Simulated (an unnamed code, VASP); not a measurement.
**Two plane-wave programs on LiP2**

The input INCAR:

```
PREC = Accurate
ENCUT = 520
EDIFF = 1E-6
ISMEAR = 0
SIGMA = 0.1
LREAL = False
LASPH = True
NELM = 60
ALGO = Normal
ISIF = 2
LWAVE = False
LCHARG = True
GGA = PE
LELF = True
LVHAR = True
NBANDS = 30
```

File KPOINTS:

```
regular mesh
0
Gamma
  6 6 4
```

POSCAR

```
LiP2
1.0
    5.6756823961      0.0000000000      0.0000000000
   -2.8378411980      4.9152851388      0.0000000000
    0.0000000000      0.0000000000      6.2440608477
Li P
3 6
Direct
    0.4650000000      0.0000000000      0.3333333333
    0.0000000000      0.4650000000      0.6666666667
    0.5350000000      0.5350000000      0.0000000000
    0.4150000000      0.2720000000      0.2130000000
    0.7280000000      0.1430000000      0.5463333333
    0.8570000000      0.5850000000      0.8796666667
    0.2720000000      0.4150000000      0.7870000000
    0.1430000000      0.7280000000      0.4536666667
    0.5850000000      0.8570000000      0.1203333333
```

Input for the unnamed code:

```yaml
crystal:
  lattice:
    - [5.6756823961, 0.0, 0.0]
    - [-2.837841198, 4.9152851388, 0.0]
    - [0.0, 0.0, 6.2440608477]
  atoms:
    - { symbol: Li, position: [0.465, 0.0, 0.3333333333] }
    - { symbol: Li, position: [0.0, 0.465, 0.6666666667] }
    - { symbol: Li, position: [0.535, 0.535, 0.0] }
    - { symbol: P, position: [0.415, 0.272, 0.213] }
    - { symbol: P, position: [0.728, 0.143, 0.5463333333] }
    - { symbol: P, position: [0.857, 0.585, 0.8796666667] }
    - { symbol: P, position: [0.272, 0.415, 0.787] }
    - { symbol: P, position: [0.143, 0.728, 0.4536666667] }
    - { symbol: P, position: [0.585, 0.857, 0.1203333333] }
basis:
  ecutwfc: 420
kpoints:
  mp_grid: { grid: [6, 6, 4] }
hamiltonian:
  xc: pbe
scf:
  occupations: { method: gaussian, width: 0.1 }
  lower_state_search: "off"
output:
  forces: true
  stress: true
  eigenvalues: true
```

Alike in both runs: task single point; functional PBE; k mesh 6 × 6 × 4; occupations gaussian, width 0.1 eV; no spin polarisation.

```csv
,VASP,unnamed code
version,VASP 6.6.1,unnamed code
potentials or method,"VASP PAW PBE potentials, release 64 (Li_sv, P)","scalar-relativistic, plane waves, PAW"
plane-wave cutoff (eV),520,420
valence electrons in the cell,39,39
```

The unnamed code gave:

```
gap on the k mesh at the Fermi level (eV) : none
rms of the force components (eV/Å)        : 0.621
```

**Question.** What did VASP give for the same quantities?

**Answer.** gap on the k mesh at the Fermi level (eV): none; rms of the force components (eV/Å): 0.629.

Atom by atom the forces differ by 0.009 eV/Å (rms over components). A gap of «none» marks a metal or a gap that the smearing closes.

Noted on VASP's run: the cutoff is under 1.25 times that of the potentials, so the pressure is a little rough.

Cost of the runs:

- unnamed code: 11 s of wall time on 1 thread of an Arm Neoverse V1, started by `dft run input.yaml --threads 1 --pin off --max-ram 2560MiB --backend cpu --events-out ev --progress --plain --runs-dir out`.

Each time is that of a single run on a host shared with other jobs, which can slow it. A run may also have computed things that aren't shown. The unnamed code was a development build. These times show the scale of the cost.
